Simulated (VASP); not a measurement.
# LaPd2 (I4/mmm) in VASP: notebook, part 2 of 2

VASP 6.6.1. The steps go on from the part before.

### 4 Single point, PBE

This run uses another cell than the first one, of 24.42 Å³/atom.

INCAR reads:

```
PREC = Accurate ; ENCUT = 520
EDIFF = 1E-7 ; ISMEAR = -1
SIGMA = 0.05 ; LREAL = F
LASPH = T ; NELM = 80
ALGO = Normal ; ISIF = 2
LWAVE = F ; LCHARG = F
GGA = PE ; NBANDS = 22
```

KPOINTS reads:

```
Automatic mesh
0
Gamma
  8 8 8
```

POSCAR reads:

```
LaPd2
1.0
   -2.0239127400      2.0239127400      4.4717310000
    2.0239127400     -2.0239127400      4.4717310000
    2.0239127400      2.0239127400     -4.4717310000
La Pd
1 2
Direct
    0.0000000000      0.0000000000      0.0000000000
    0.2500000000      0.7500000000      0.5000000000
    0.7500000000      0.2500000000      0.5000000000
```

Potentials or basis: VASP PAW PBE potentials, release 64 (La, Pd).

Run with:

```bash
cat potpaw_PBE.64/La/POTCAR potpaw_PBE.64/Pd/POTCAR > POTCAR
mpirun -np 1 vasp_std > vasp.out
```

OUTCAR:

```text
PREC = Accurate
   ENCUT = 520
   EDIFF = 1E-7
   ISMEAR = -1
   LREAL = F
   LASPH = T
   NELM = 80
   ISIF = 2
   GGA = PE

 ion  position               nearest neighbor table
   1  0.000  0.000  0.000-   3 3.02   2 3.02   2 3.02   3 3.02   2 3.02   3 3.02   3 3.02   2 3.02

   2  0.250  0.750  0.500-   3 2.86   3 2.86   3 2.86   3 2.86   1 3.02   1 3.02   1 3.02   1 3.02

   3  0.750  0.250  0.500-   2 2.86   2 2.86   2 2.86   2 2.86   1 3.02   1 3.02   1 3.02   1 3.02

  LATTYP: Found a body centered tetragonal cell.
 ALAT       =     4.0478254800
 C/A-ratio  =     2.2094485160

  Lattice vectors:

 A1 = (  -2.0239127400,   2.0239127400,   4.4717310000)
 A2 = (   2.0239127400,  -2.0239127400,   4.4717310000)
 A3 = (   2.0239127400,   2.0239127400,  -4.4717310000)

Analysis of symmetry for initial positions (statically):
=====================================================================
 Subroutine PRICEL returns:
 Original cell was already a primitive cell.

 Routine SETGRP: Setting up the symmetry group for a
 body centered tetragonal supercell.

 Subroutine GETGRP returns: Found 16 space group operations
 (whereof 16 operations were pure point group operations)
 out of a pool of 16 trial point group operations.

The static configuration has the point symmetry D_4h.

Analysis of symmetry for dynamics (positions and initial velocities):
=====================================================================
 Subroutine PRICEL returns:
 Original cell was already a primitive cell.

 Routine SETGRP: Setting up the symmetry group for a
 body centered tetragonal supercell.

 Subroutine GETGRP returns: Found 16 space group operations
 (whereof 16 operations were pure point group operations)
 out of a pool of 16 trial point group operations.

The dynamic configuration has the point symmetry D_4h.

 Subroutine INISYM returns: Found 16 space group operations
 (whereof 16 operations are pure point group operations),
 and found     1 'primitive' translations

----------------------------------------------------------------------------------------

                                     Primitive cell

  volume of cell :      73.2688

  direct lattice vectors                    reciprocal lattice vectors
    -2.023912740  2.023912740  4.471731000     0.000000000  0.247046224  0.111813524
     2.023912740 -2.023912740  4.471731000     0.247046224  0.000000000  0.111813524
     2.023912740  2.023912740 -4.471731000     0.247046224  0.247046224  0.000000000

  length of vectors
     5.309314805  5.309314805  5.309314805     0.271171718  0.271171718  0.349376120

  position of ions in fractional coordinates (direct lattice)
     0.000000000  0.000000000  0.000000000
     0.250000000  0.750000000  0.500000000
     0.750000000  0.250000000  0.500000000

  ion indices of the primitive-cell ions
   primitive index   ion index
                 1           1
                 2           2
                 3           3

----------------------------------------------------------------------------------------

 KPOINTS: Automatic mesh

Automatic generation of k-mesh.
 Grid dimensions read from file:
 generate k-points for:    8    8    8

 Generating k-lattice:

  Cartesian coordinates                     Fractional coordinates (reciprocal lattice)
     0.000000000  0.030880778  0.013976690     0.125000000  0.000000000 -0.000000000
     0.030880778  0.000000000  0.013976690     0.000000000  0.125000000 -0.000000000
     0.030880778  0.030880778  0.000000000     0.000000000  0.000000000  0.125000000

  Length of vectors
     0.033896465  0.033896465  0.043672015

  Shift w.r.t. Gamma in fractional coordinates (k-lattice)
     0.000000000  0.000000000  0.000000000

 Subroutine IBZKPT returns following result:
 ===========================================

 Found     59 irreducible k-points:

 Following reciprocal coordinates:
            Coordinates               Weight
  0.000000  0.000000  0.000000      1.000000
  0.125000 -0.000000  0.000000      8.000000
  0.250000 -0.000000  0.000000      8.000000
  0.375000 -0.000000  0.000000      8.000000
  0.500000 -0.000000  0.000000      4.000000
  0.125000  0.125000  0.000000      8.000000
[... 16 lines left out ...]
  0.250000  0.125000  0.125000     16.000000
  0.375000  0.125000  0.125000      8.000000
 [... further k-points ...]
   k-points           NKPTS =     59   k-points in BZ     NKDIM =     59   number of bands    NBANDS=     22
   number of dos      NEDOS =    301   number of ions     NIONS =      3
   total plane-waves  NPLWV =  64000
   dimension x,y,z NGX =    40 NGY =   40 NGZ =   40
   dimension x,y,z NGXF=    80 NGYF=   80 NGZF=   80
   ions per type =               1   2
   NGX,Y,Z   is equivalent  to a cutoff of  12.52, 12.52, 12.52 a.u.
   NGXF,Y,Z  is equivalent  to a cutoff of  25.05, 25.05, 25.05 a.u.
 SYSTEM =  unknown system
   PREC   = accura    normal or accurate (medium, high low for compatibility)
   ISTART =      0    job   : 0-new  1-cont  2-samecut
   ICHARG =      2    charge: 1-file 2-atom 10-const
   ISPIN  =      1    spin polarized calculation?
   LNONCOLLINEAR =      F non collinear calculations
   LSORBIT =      F    spin-orbit coupling
   LASPH  =      T    aspherical Exc in radial PAW
   ENCUT  =  520.0 eV  38.22 Ry    6.18 a.u.   9.87  9.87  9.87*2*pi/ulx,y,z
   NELM   =     80;   NELMIN=  2; NELMDL= -5     # of ELM steps
   EDIFF  = 0.1E-06   stopping-criterion for ELM
   LREAL  =      F    real-space projection
   EDIFFG = 0.1E-05   stopping-criterion for IOM
   NSW    =      0    number of steps for IOM
   IBRION =     -1    ionic relax: 0-MD 1-quasi-New 2-CG
   NFREE  =      0    steps in history (QN), initial steepest desc. (CG)
   ISIF   =      2    stress and relaxation
   ISYM   =      2    0-nonsym 1-usesym 2-fastsym
   POTIM  = 0.5000    time-step for ionic-motion
   TEBEG  =    0.0;   TEEND  =   0.0 temperature during run
   PSTRESS=    0.0 pullay stress
   NELECT =      31.0000    total number of electrons
   NUPDOWN=      -1.0000    fix difference up-down
   EMIN   =  10.00;   EMAX   =-10.00  energy-range for DOS
   EFERMI =   0.00;   METHOD = LEGACY
   ISMEAR =    -1;   SIGMA  =   0.05  broadening in eV -4-tet -1-fermi 0-gaus
   EFERMI_NEDOS =   21; number of points for ismear=-14 and -15
   IALGO  =     38    algorithm
   IMIX   =      4    mixing-type and parameters
     AMIX     =   0.40;   BMIX     =  1.00
     AMIX_MAG =   1.60;   BMIX_MAG =  1.00
  volume/ion in A,a.u.               =      24.42       164.81
  Fermi-wavevector in a.u.,A,eV,Ry     =   1.229011  2.322493 20.551154  1.510467
  Thomas-Fermi vector in A             =   2.363914
   LORBIT       =      0    0 simple, 1 ext, 2 COOP (PROOUT), +10 PAW based schemes
   GGA     = PE    functional components
   LHFCALC =     F    Hartree Fock is set to
   AEXX    =    0.0000 exact exchange contribution
   IVDW    =     0    specifies the selected vdW correction
   LEPSILON=     F    determine dielectric tensor
   LRPA    =     F    only Hartree local field effects (RPA)
 non-spin polarized calculation
  energy-cutoff  :      520.00
  volume of cell :       73.27
 maximum number of plane-waves:      1992
   NGX = 19   NGY = 19   NGZ = 19

 number of electron      31.0000005 magnetization

 Free energy of the ion-electron system (eV)
  ---------------------------------------------------
  ext. energy  EPLUGINS =         0.00000000
  ---------------------------------------------------
  free energy    TOTEN  =       -17.05296789 eV

  energy without entropy =      -17.03311350  energy(sigma->0) =      -17.04304070

 E-fermi :   7.6306     XC(G=0): -10.5516

 val. band max:        7.5949621406   @ k =  -0.2500   0.5000   0.2500
 cond. band min:       7.6447426389   @ k =   0.1250  -0.0000   0.0000
 fundamental gap:      0.0497804983
 Fermi energy:         7.6305918041

 k-point     1 :       0.0000    0.0000    0.0000
  band No.  band energies     occupation
      1     -25.0242      2.00000
      2      -8.7906      2.00000
      3      -8.7211      2.00000
      4      -8.7211      2.00000
      5       2.5821      2.00000
      6       3.6662      2.00000
[... 574 lines left out ...]
      6       4.1615      2.00000
[... 14 lines left out ...]
     21       9.8533      0.00000
     22       9.9958      0.00000

 [... further k-points ...]

------------------------ aborting loop because EDIFF is reached ----------------------------------------

  FORCE on cell =-STRESS in cart. coord.  units (eV):
  Direction    XX          YY          ZZ          XY          YZ          ZX
  --------------------------------------------------------------------------------------
  -------------------------------------------------------------------------------------
  Total       -0.8875940     -0.8875940     -0.7265861      0.0000000     -0.0000000      0.0000000
  in kB      -19.4091148    -19.4091148    -15.8883361      0.0000000     -0.0000000      0.0000000
  external PRESSURE =     -18.2355219 kB  Pullay stress =       0.0000000 kB

 VOLUME and BASIS-vectors are now :
 -----------------------------------------------------------------------------
  energy-cutoff  :      520.00
  volume of cell :       73.27
      direct lattice vectors                 reciprocal lattice vectors
    -2.023912740  2.023912740  4.471731000     0.000000000  0.247046224  0.111813524
     2.023912740 -2.023912740  4.471731000     0.247046224  0.000000000  0.111813524
     2.023912740  2.023912740 -4.471731000     0.247046224  0.247046224  0.000000000

 POSITION                                       TOTAL-FORCE (eV/Angst)
 -----------------------------------------------------------------------------------
      0.00000      0.00000      0.00000        -0.000000      0.000000     -0.000000
      2.02391      0.00000      2.23587         0.000000      0.000000      0.000000
      0.00000      2.02391      2.23587        -0.000000     -0.000000      0.000000
 -----------------------------------------------------------------------------------
    total drift:                                0.000000     -0.000000     -0.000000

  FREE ENERGIE OF THE ION-ELECTRON SYSTEM (eV)
  ---------------------------------------------------
  free  energy   TOTEN  =       -17.0529678916 eV

  energy  without entropy=      -17.0331135021  energy(sigma->0) =      -17.04304070
```

Run time: 3.3 min. Hardware: 1 thread of Intel Xeon Platinum 8488C (Sapphire Rapids), shared host; peak memory 0.31 GiB.

What came out:

* Free energy: -17.0530 eV
* Pressure: -1.8 GPa
* Band gap on the k mesh: zero (an odd number of electrons rules out a gap without spin polarisation)

Levels at points of the mesh, in eV from the Fermi level:
```csv
k point,band 11,band 12,band 13,band 14,band 15,band 16,band 17,band 18,band 19,band 20
"(0.00, 0.00, 0.00)",-2.29,-2.08,-2.08,-1.08,-0.23,-0.20,1.66,1.66,1.70,2.04
"(0.50, 0.00, 0.00)",-2.68,-2.59,-2.44,-2.21,-1.86,-0.57,0.29,1.95,2.00,2.25
"(0.50, 0.50, 0.00)",-2.15,-2.02,-1.83,-1.78,-1.09,1.21,1.39,1.44,2.03,2.03
"(0.50, 0.50, 0.50)",-1.89,-1.89,-1.82,-1.60,-1.03,-0.23,1.78,2.01,2.05,2.05
```

Caveat: spin-orbit coupling is left out, which moves the levels of the heavy elements.

### 5 Single point, PBE

This run uses another cell than the first one, of 24.91 Å³/atom.

INCAR reads:

```
PREC = Accurate ; ENCUT = 520
EDIFF = 1E-7 ; ISMEAR = -1
SIGMA = 0.05 ; LREAL = F
LASPH = T ; NELM = 100
ALGO = Fast ; ISIF = 2
LWAVE = F ; LCHARG = F
GGA = PE ; NBANDS = 22
```

KPOINTS is that of step 4.

POSCAR reads:

```
LaPd2
1.0
   -2.0439514800      2.0439514800      4.4717310000
    2.0439514800     -2.0439514800      4.4717310000
    2.0439514800      2.0439514800     -4.4717310000
La Pd
1 2
Direct
    0.0000000000      0.0000000000      0.0000000000
    0.2500000000      0.7500000000      0.5000000000
    0.7500000000      0.2500000000      0.5000000000
```

Run with:

```bash
cat potpaw_PBE.64/La/POTCAR potpaw_PBE.64/Pd/POTCAR > POTCAR
mpirun -np 1 vasp_std > vasp.out
```

Wall time 8.3 min (1 thread of Intel Xeon Platinum 8488C (Sapphire Rapids), shared host); peak memory 0.33 GiB.

It converged, with:

- Free energy: -17.0297 eV
- Pressure: -3.0 GPa
- Band gap on the k mesh: zero (an odd number of electrons rules out a gap without spin polarisation)

Stress tensor (GPa, compression positive):
```
-3.26  0.00  0.00
 0.00 -3.26  0.00
 0.00  0.00 -2.56
```

Levels at points of the mesh, in eV from the Fermi level:
| k point | band 12 | band 13 | band 14 | band 15 | band 16 | band 17 | band 18 | band 19 |
| --- | --- | --- | --- | --- | --- | --- | --- | --- |
| (0.00, 0.00, 0.00) | -2.07 | -2.07 | -1.11 | -0.29 | -0.17 | 1.62 | 1.62 | 2.01 |
| (0.50, 0.00, 0.00) | -2.54 | -2.40 | -2.19 | -1.85 | -0.60 | 0.31 | 1.92 | 1.96 |
| (0.50, 0.50, 0.00) | -2.00 | -1.84 | -1.78 | -1.04 | 1.25 | 1.30 | 1.44 | 1.96 |
| (0.50, 0.50, 0.50) | -1.88 | -1.80 | -1.57 | -1.06 | -0.29 | 1.98 | 2.00 | 2.01 |

Caveat: the cell stands under tension; spin-orbit coupling is left out, which moves the levels of the heavy elements.

### 6 Single point, PBE

This run uses another cell than the first one, of 25.90 Å³/atom.

INCAR reads:

```
SYSTEM = LaPd2
ALGO     = Normal         ! electronic algorithm
EDIFF    = 1E-6           ! SCF threshold, eV
ENCUT    = 520            ! plane-wave cutoff, eV
GGA      = PE             ! functional
ISIF     = 2              ! what is computed and relaxed
ISMEAR   = -1             ! smearing method
LASPH    = .TRUE.         ! aspherical terms in the spheres
LCHARG   = .FALSE.        ! write CHGCAR
LREAL    = .FALSE.        ! projectors in reciprocal space
LWAVE    = .FALSE.        ! write WAVECAR
NBANDS   = 22             ! bands
NELM     = 80             ! most SCF steps
PREC     = Accurate       ! precision mode
SIGMA    = 0.05           ! smearing width, eV
```

KPOINTS reads:

```
k-points
0
G
  8 8 8
  0 0 0
```

POSCAR reads:

```
LaPd2
1.0
   -2.0840289600      2.0840289600      4.4717310000
    2.0840289600     -2.0840289600      4.4717310000
    2.0840289600      2.0840289600     -4.4717310000
La Pd
1 2
Direct
    0.0000000000      0.0000000000      0.0000000000
    0.2500000000      0.7500000000      0.5000000000
    0.7500000000      0.2500000000      0.5000000000
```

Potentials or basis: VASP PAW PBE potentials, release 64 (La, Pd).

Run with:

```bash
cat potpaw_PBE.64/La/POTCAR potpaw_PBE.64/Pd/POTCAR > POTCAR
mpirun -np 1 vasp_std > vasp.out
```

It took 2.1 min on 1 thread of Intel Xeon Platinum 8488C (Sapphire Rapids), shared host; peak memory 0.31 GiB.

Results (log left out):

- Free energy: -16.9496 eV
- Pressure: -5.0 GPa
- Band gap on the k mesh: zero (an odd number of electrons rules out a gap without spin polarisation)

Stress tensor (GPa, compression positive):
```
-5.42  0.00  0.00
 0.00 -5.42  0.00
 0.00  0.00 -4.22
```

Levels at points of the mesh, in eV from the Fermi level:
| k point | band 14 | band 15 | band 16 | band 17 | band 18 | band 19 |
| --- | --- | --- | --- | --- | --- | --- |
| (0.00, 0.00, 0.00) | -1.15 | -0.40 | -0.10 | 1.54 | 1.54 | 1.86 |
| (0.50, 0.00, 0.00) | -2.13 | -1.84 | -0.64 | 0.36 | 1.85 | 1.89 |
| (0.50, 0.50, 0.00) | -1.78 | -0.96 | 1.12 | 1.33 | 1.43 | 1.81 |
| (0.50, 0.50, 0.50) | -1.50 | -1.11 | -0.40 | 1.66 | 1.92 | 1.92 |

Caveat: the cell stands under tension; spin-orbit coupling is left out, which moves the levels of the heavy elements.

### 7 Overview

```csv
cell,gap on the mesh (eV),pressure (GPa)
"a = 5.279 Å, angles 135.9, 135.9, 64.2°, 3 atoms",none,1.1
"a = 5.294 Å, angles 135.5, 135.5, 64.7°, 3 atoms",none,-0.5
"a = 5.309 Å, angles 135.2, 135.2, 65.2°, 3 atoms",none,-1.8
"a = 5.325 Å, angles 134.9, 134.9, 65.8°, 3 atoms",none,-3.0
"a = 5.356 Å, angles 134.2, 134.2, 66.8°, 3 atoms",none,-5.0
```

Alike in all rows: task single point; level PBE; potentials or basis VASP PAW PBE potentials, release 64 (La, Pd); no spin polarisation; k mesh 8 × 8 × 8; cutoff (eV) 520; smearing fermi-dirac 0.05 eV.

Caveats: spin-orbit coupling is left out, which moves the levels of the heavy elements; the cell stands under tension (at least some runs).

Total energies depend on the potentials used, so only differences within one code and one set of settings carry meaning.

The gap in the log of VASP goes by the Fermi energy; the results here count the filled bands.